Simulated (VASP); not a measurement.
Set up this calculation in VASP 6.6.1, as the native input.

| Property | Result |
| --- | --- |
| Task | single point |
| Functional | PBE |
| Dispersion | D3(BJ) |
| Potentials or basis | VASP PAW PBE potentials, release 64 (S, Hf_pv) |
| Cutoff | 400 eV |
| k mesh | 12 × 12 × 1 |
| Occupations | gaussian, width 0.04 eV |
| Spin | no spin polarisation |
| Dipole correction | yes |
| Further INCAR settings | ALGO = Normal; EDIFF = 1e-06; NBANDS = 18; NELMDL = -8 |

The structure of HfS2 lies in POSCAR:

```
HfS2
1.0
    3.6484476651      0.0000000000      0.0000000000
   -1.8242238325      3.1596483623      0.0000000000
    0.0000000000      0.0000000000     23.9800000000
S Hf
2 1
Direct
    0.3333333333      0.6666666667      0.3168106024
    0.6666666667      0.3333333333      0.4368532731
    0.0000000000      0.0000000000      0.3769107683
```

These files were run (other wordings do the same):

INCAR

```
SYSTEM = HfS2
PREC = Accurate
ENCUT = 400
EDIFF = 1E-6
ISMEAR = 0
SIGMA = 0.04
LREAL = .False.
LASPH = .True.
NELM = 120
ALGO = Normal
ISIF = 2
LWAVE = .False.
LCHARG = .False.
LDIPOL = .True.
IDIPOL = 3
DIPOL = 0.5 0.5 0.377
GGA = PE
IVDW = 12
NBANDS = 18
GGA_COMPAT = .False.
NELMDL = -8
```

KPOINTS

```
regular mesh
0
Gamma
  12 12 1
  0 0 0
```

Potentials or basis: VASP PAW PBE potentials, release 64 (S, Hf_pv).

Launch:

```sh
$ cat potpaw_PBE.64/S/POTCAR potpaw_PBE.64/Hf_pv/POTCAR > POTCAR
$ mpirun -np 1 vasp_std > vasp.out
```

It gave:

- Largest force: 0.050 eV/Å
- Band gap on the k mesh: 1.33 eV (least direct gap 2.09 eV)
- Dispersion energy per atom: -0.225 eV

Caveat: spin-orbit coupling is left out, which moves the levels of the heavy elements.

Run time: 62 s on 1 thread of Intel Xeon 8481C, with other jobs on the host, peak memory 0.3 GiB.
